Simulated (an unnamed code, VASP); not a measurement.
**One calculation of GaP, two programs**

The input INCAR:

```
SYSTEM = GaP
PREC     = Accurate       ! precision mode
ENCUT    = 450            ! plane-wave cutoff, eV
EDIFF    = 1E-7           ! SCF threshold, eV
ISMEAR   = 0              ! smearing method
SIGMA    = 0.02           ! smearing width, eV
LREAL    = .False.        ! projectors in reciprocal space
LASPH    = .True.         ! aspherical terms in the spheres
NELM     = 120            ! most SCF steps
ALGO     = Normal         ! electronic algorithm
ISIF     = 2              ! what is computed and relaxed
LWAVE    = .False.        ! write WAVECAR
LCHARG   = .False.        ! write CHGCAR
GGA      = PE             ! functional
IBRION   = 2              ! ionic algorithm
NSW      = 60             ! ionic steps
EDIFFG   = -0.002         ! ionic threshold
GGA_COMPAT= .False.      
NELMIN   = 4
```

KPOINTS

```
regular mesh
0
Gamma
  9 9 9
  0 0 0
```

POSCAR

```
GaP
1.0
    0.0440477108      2.7557349078      2.7557349078
    2.7557349078      0.0440477108      2.7557349078
    2.7557349078      2.7557349078      0.0440477108
Ga P
1 1
Direct
    0.0000000000      0.0000000000      0.0000000000
    0.2500000000      0.2500000000      0.2500000000
```

Input for the unnamed code:

```yaml
crystal:
  lattice:
    - [0.0440477108, 2.7557349078, 2.7557349078]
    - [2.7557349078, 0.0440477108, 2.7557349078]
    - [2.7557349078, 2.7557349078, 0.0440477108]
  atoms:
    - { symbol: Ga, position: [0.0, 0.0, 0.0] }
    - { symbol: P, position: [0.25, 0.25, 0.25] }
basis:
  ecutwfc: 420
kpoints:
  mp_grid: { grid: [9, 9, 9] }
hamiltonian:
  xc: pbe
  pseudopotentials: { kind: paw }
scf:
  occupations: { method: gaussian, width: 0.02 }
output:
  forces: true
  stress: true
  eigenvalues: true
relax:
  adjacent_minimum: "off"
  f_tol: 0.002
  max_steps: 40
```

Change from the starting cell: strained cell.

Alike in both runs: task relaxation of the atoms; functional PBE; k mesh 9 × 9 × 9; occupations gaussian, width 0.02 eV; no spin polarisation.

|  | VASP | unnamed code |
| --- | --- | --- |
| version | VASP 6.6.1 | unnamed code |
| potentials or method | VASP PAW PBE potentials, release 64 (Ga_d, P) | scalar-relativistic, plane waves, PAW |
| plane-wave cutoff (eV) | 450 | 420 |
| valence electrons in the cell | 18 | 18 |

```tsv
	VASP	unnamed code	unnamed code less VASP
gap on the k mesh at the Fermi level, each at its own relaxed structure (eV)	1.52	1.52	+0.001
```

The unnamed code's warnings: stress scf threshold loose.

Run times:

- unnamed code: 7.4 s of wall time on 2 threads of an Intel Xeon at 2.3 GHz, started by `dft run input.yaml --threads 2 --pin off --max-ram 6144MiB --backend cpu --events-out ev --progress --plain --runs-dir out`.

Each run was timed once on a host shared with other jobs, which can slow it. The unnamed code's time covers its whole relaxation, of 4 steps. The unnamed code was a development build.
